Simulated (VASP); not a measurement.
# Ta2N in VASP: notebook, part 2 of 3

VASP 6.6.1. The steps go on from the part before.

## (3) Single point, PBE+D3(BJ) (layers slid over each other)

INCAR

```
ALGO     = Normal         # electronic algorithm
DIPOL    = 0.5 0.5 0.395
EDIFF    = 1E-6           # SCF threshold, eV
ENCUT    = 520            # plane-wave cutoff, eV
GGA      = PE             # functional
GGA_COMPAT= F            
IDIPOL   = 3            
ISIF     = 2              # what is computed and relaxed
ISMEAR   = 0              # smearing method
IVDW     = 12             # dispersion correction
LASPH    = T              # aspherical terms in the spheres
LCHARG   = F              # write CHGCAR
LDIPOL   = T            
LREAL    = F              # projectors in reciprocal space
LWAVE    = F              # write WAVECAR
NBANDS   = 36             # bands
NELM     = 120            # most SCF steps
NELMDL   = -8           
PREC     = Accurate       # precision mode
SIGMA    = 0.1            # smearing width, eV
```

KPOINTS

```
k-points
0
Gamma
  12 12 1
```

POSCAR

```
Ta2N
1.0
    3.0708588097      0.0000000000      0.0000000000
   -1.5354294049      2.6594417407      0.0000000000
    0.0000000000      0.0000000000     22.2140388663
Ta N
4 2
Direct
    0.3333333333      0.6666666667      0.3086795460
    0.6666666667      0.3333333333      0.2025745983
    0.1666666667      1.3333333333      0.5880983168
    0.5000000000      1.0000000000      0.4819933690
    0.0000000000      0.0000000000      0.2556270722
   -0.1666666667      0.6666666667      0.5350458429
```

Potentials or basis: VASP PAW PBE potentials, release 64 (Ta_pv, N).

Launch:

```console
> cat potpaw_PBE.64/Ta_pv/POTCAR potpaw_PBE.64/N/POTCAR > POTCAR
> mpirun -np 1 vasp_std > vasp.out
```

OUTCAR:

```text
EDIFF = 1E-6
   ENCUT = 520
   GGA = PE
   ISIF = 2
   ISMEAR = 0
   IVDW = 12
   LASPH = T
   LREAL = F
   NELM = 120
   NELMDL = -8
   PREC = Accurate
 IVDW          = 12

 ion  position               nearest neighbor table
   1  0.333  0.667  0.309-   5 2.13   5 2.13   5 2.13   2 2.95   2 2.95   2 2.95
   2  0.667  0.333  0.203-   5 2.13   5 2.13   5 2.13   1 2.95   1 2.95   1 2.95
   3  0.167  0.333  0.588-   6 2.13   6 2.13   6 2.13   4 2.95   4 2.95   4 2.95
   4  0.500  0.000  0.482-   6 2.13   6 2.13   6 2.13   3 2.95   3 2.95   3 2.95
   5  0.000  0.000  0.256-   1 2.13   1 2.13   1 2.13   2 2.13   2 2.13   2 2.13
   6  0.833  0.667  0.535-   3 2.13   4 2.13   3 2.13   4 2.13   4 2.13   3 2.13

  LATTYP: Found a hexagonal cell.
 ALAT       =     3.0708588097
 C/A-ratio  =     7.2338196716

  Lattice vectors:

 A1 = (   3.0708588097,   0.0000000000,   0.0000000000)
 A2 = (  -1.5354294049,   2.6594417407,   0.0000000000)
 A3 = (   0.0000000000,   0.0000000000,  22.2140388663)

Analysis of symmetry for initial positions (statically):
=====================================================================
 Subroutine PRICEL returns:
 Original cell was already a primitive cell.

 Routine SETGRP: Setting up the symmetry group for a
 hexagonal supercell.

 Subroutine GETGRP returns: Found  4 space group operations
 (whereof  2 operations were pure point group operations)
 out of a pool of 24 trial point group operations.

The static configuration has the point symmetry C_1h.
 The point group associated with its full space group is C_2h.

Analysis of symmetry for dynamics (positions and initial velocities):
=====================================================================
 Subroutine PRICEL returns:
 Original cell was already a primitive cell.

 Routine SETGRP: Setting up the symmetry group for a
 hexagonal supercell.

 Subroutine GETGRP returns: Found  4 space group operations
 (whereof  2 operations were pure point group operations)
 out of a pool of 24 trial point group operations.

The dynamic configuration has the point symmetry C_1h.
 The point group associated with its full space group is C_2h.

 Subroutine INISYM returns: Found  4 space group operations
 (whereof  2 operations are pure point group operations),
 and found     1 'primitive' translations

----------------------------------------------------------------------------------------

                                     Primitive cell

  volume of cell :     181.4169

  direct lattice vectors                    reciprocal lattice vectors
     3.070858810  0.000000000  0.000000000     0.325641803  0.188009383  0.000000000
    -1.535429405  2.659441741  0.000000000     0.000000000  0.376018765  0.000000000
     0.000000000  0.000000000 22.214038866     0.000000000  0.000000000  0.045016577

  length of vectors
     3.070858810  3.070858810 22.214038866     0.376018765  0.376018765  0.045016577

  position of ions in fractional coordinates (direct lattice)
     0.333333333  0.666666667  0.308679546
     0.666666667  0.333333333  0.202574598
     0.166666667  0.333333333  0.588098317
     0.500000000  0.000000000  0.481993369
     0.000000000  0.000000000  0.255627072
     0.833333333  0.666666667  0.535045843

  ion indices of the primitive-cell ions
   primitive index   ion index
                 1           1
                 2           2
[... 59 lines left out ...]
   number of dos      NEDOS =    301   number of ions     NIONS =      6
   total plane-waves  NPLWV =  96768
   dimension x,y,z NGX =    24 NGY =   24 NGZ =  168
   dimension x,y,z NGXF=    48 NGYF=   48 NGZF=  336
   ions per type =               4   2
   NGX,Y,Z   is equivalent  to a cutoff of  12.99, 12.99, 12.57 a.u.
   NGXF,Y,Z  is equivalent  to a cutoff of  25.99, 25.99, 25.15 a.u.
 SYSTEM =  unknown system
   PREC   = accura    normal or accurate (medium, high low for compatibility)
   ISTART =      0    job   : 0-new  1-cont  2-samecut
   ICHARG =      2    charge: 1-file 2-atom 10-const
   ISPIN  =      1    spin polarized calculation?
   LNONCOLLINEAR =      F non collinear calculations
   LSORBIT =      F    spin-orbit coupling
   LASPH  =      T    aspherical Exc in radial PAW
   ENCUT  =  520.0 eV  38.22 Ry    6.18 a.u.   5.71  5.71 41.30*2*pi/ulx,y,z
   NELM   =    120;   NELMIN=  2; NELMDL= -8     # of ELM steps
   EDIFF  = 0.1E-05   stopping-criterion for ELM
   LREAL  =      F    real-space projection
   EDIFFG = 0.1E-04   stopping-criterion for IOM
   NSW    =      0    number of steps for IOM
   IBRION =     -1    ionic relax: 0-MD 1-quasi-New 2-CG
   NFREE  =      0    steps in history (QN), initial steepest desc. (CG)
   ISIF   =      2    stress and relaxation
   ISYM   =      2    0-nonsym 1-usesym 2-fastsym
   POTIM  = 0.5000    time-step for ionic-motion
   TEBEG  =    0.0;   TEEND  =   0.0 temperature during run
   PSTRESS=    0.0 pullay stress
   NELECT =      54.0000    total number of electrons
   NUPDOWN=      -1.0000    fix difference up-down
   EMIN   =  10.00;   EMAX   =-10.00  energy-range for DOS
   EFERMI =   0.00;   METHOD = LEGACY
   ISMEAR =     0;   SIGMA  =   0.10  broadening in eV -4-tet -1-fermi 0-gaus
   EFERMI_NEDOS =   21; number of points for ismear=-14 and -15
   IALGO  =     38    algorithm
   IMIX   =      4    mixing-type and parameters
     AMIX     =   0.40;   BMIX     =  1.00
     AMIX_MAG =   1.60;   BMIX_MAG =  1.00
  volume/ion in A,a.u.               =      30.24       204.04
  Fermi-wavevector in a.u.,A,eV,Ry     =   1.093067  2.065597 16.256180  1.194796
  Thomas-Fermi vector in A             =   2.229345
   LORBIT       =      0    0 simple, 1 ext, 2 COOP (PROOUT), +10 PAW based schemes
   GGA     = PE    functional components
   LHFCALC =     F    Hartree Fock is set to
   AEXX    =    0.0000 exact exchange contribution
   IVDW    =    12    specifies the selected vdW correction
   LEPSILON=     F    determine dielectric tensor
   LRPA    =     F    only Hartree local field effects (RPA)
 non-spin polarized calculation
 Gauss-broadening in eV      SIGMA  =   0.10
  energy-cutoff  :      520.00
  volume of cell :      181.42
 maximum number of plane-waves:      4916
   NGX = 11   NGY = 11   NGZ = 83

 dipolmoment           0.000000      0.000000      0.000112 electrons x Angstroem

 number of electron      54.0000001 magnetization

 dipolmoment           0.000000      0.000000     -0.000008 electrons x Angstroem

 Free energy of the ion-electron system (eV)
  ---------------------------------------------------
  ext. energy  EPLUGINS =         0.00000000
  ---------------------------------------------------
  free energy    TOTEN  =       -63.23414874 eV

  energy without entropy =      -63.21426111  energy(sigma->0) =      -63.22420492

 E-fermi :   0.7609     XC(G=0):  -6.9264

 val. band max:        0.7517517657   @ k =   0.1667  -0.0000   0.0000
 cond. band min:       0.7700324277   @ k =   0.0000   0.1667   0.0000
 fundamental gap:      0.0182806620
 Fermi energy:         0.7608822543

 k-point     1 :       0.0000    0.0000    0.0000
  band No.  band energies     occupation
      1     -34.9816      2.00000
      2     -34.9761      2.00000
      3     -34.2839      2.00000
      4     -34.2772      2.00000
      5     -34.0980      2.00000
      6     -34.0978      2.00000
[... 925 lines left out ...]
     35       4.1555      0.00000
     36       4.2726      0.00000

 [... further k-points ...]

------------------------ aborting loop because EDIFF is reached ----------------------------------------

 vacuum level on the upper side and lower side of the slab       (xc-potential included)        -0.229        -0.228

 Edisp (eV)   -2.08278

 E8    (eV) :    -1.0365

  FORCE on cell =-STRESS in cart. coord.  units (eV):
  Direction    XX          YY          ZZ          XY          YZ          ZX
  --------------------------------------------------------------------------------------
  -------------------------------------------------------------------------------------
  Total       0.03002     0.43241    -4.04888    -0.00000     1.04756    -0.00000
  in kB       0.26515     3.81884   -35.75752    -0.00000     9.25146    -0.00000
  external pressure =      -10.56 kB  Pullay stress =        0.00 kB

 VOLUME and BASIS-vectors are now :
 -----------------------------------------------------------------------------
  energy-cutoff  :      520.00
  volume of cell :      181.42
      direct lattice vectors                 reciprocal lattice vectors
     3.070858810  0.000000000  0.000000000     0.325641803  0.188009383  0.000000000
    -1.535429405  2.659441741  0.000000000     0.000000000  0.376018765  0.000000000
     0.000000000  0.000000000 22.214038866     0.000000000  0.000000000  0.045016577

 POSITION                                       TOTAL-FORCE (eV/Angst)
 -----------------------------------------------------------------------------------
     -0.00000      1.77296      6.85702         0.000000     -0.179260      1.275097
      1.53543      0.88648      4.50000        -0.000000      0.023321     -0.190135
      0.00000      0.88648     13.06404         0.000000     -0.023321      0.190135
      1.53543      0.00000     10.70702        -0.000000      0.179260     -1.275097
      0.00000      0.00000      5.67851         0.000000     -0.089899      0.109817
      1.53543      1.77296     11.88553        -0.000000      0.089899     -0.109817
 -----------------------------------------------------------------------------------
    total drift:                                0.000000      0.000000     -0.000276

  FREE ENERGIE OF THE ION-ELECTRON SYSTEM (eV)
  ---------------------------------------------------
  free  energy   TOTEN  =       -65.3169295755 eV

  energy  without entropy=      -65.2970419391  energy(sigma->0) =      -65.30698576

 vacuum level on the upper side and lower side of the slab         5.414         5.418
```

Wall time 13 min (1 thread of Intel Xeon 8259CL, shared host); peak memory 0.45 GiB.

Results:

```
Free energy                : -65.3169 eV
Largest force              : 1.288 eV/Å
Band gap on the k mesh     : zero (bands 27 and 28 overlap by 1.76 eV)
Dispersion energy per atom : -0.347 eV
```

Forces in eV/Å, atoms in the order of the input:
```
Ta   0.000 -0.179  1.275
Ta   0.000  0.023 -0.190
Ta   0.000 -0.023  0.190
Ta   0.000  0.179 -1.275
N    0.000 -0.090  0.110
N    0.000  0.090 -0.110
```

Caveat: the cell differs from its parent crystal (layers slid over each other); spin-orbit coupling is left out, which moves the levels of the heavy elements.

[end of part 2 of 3]
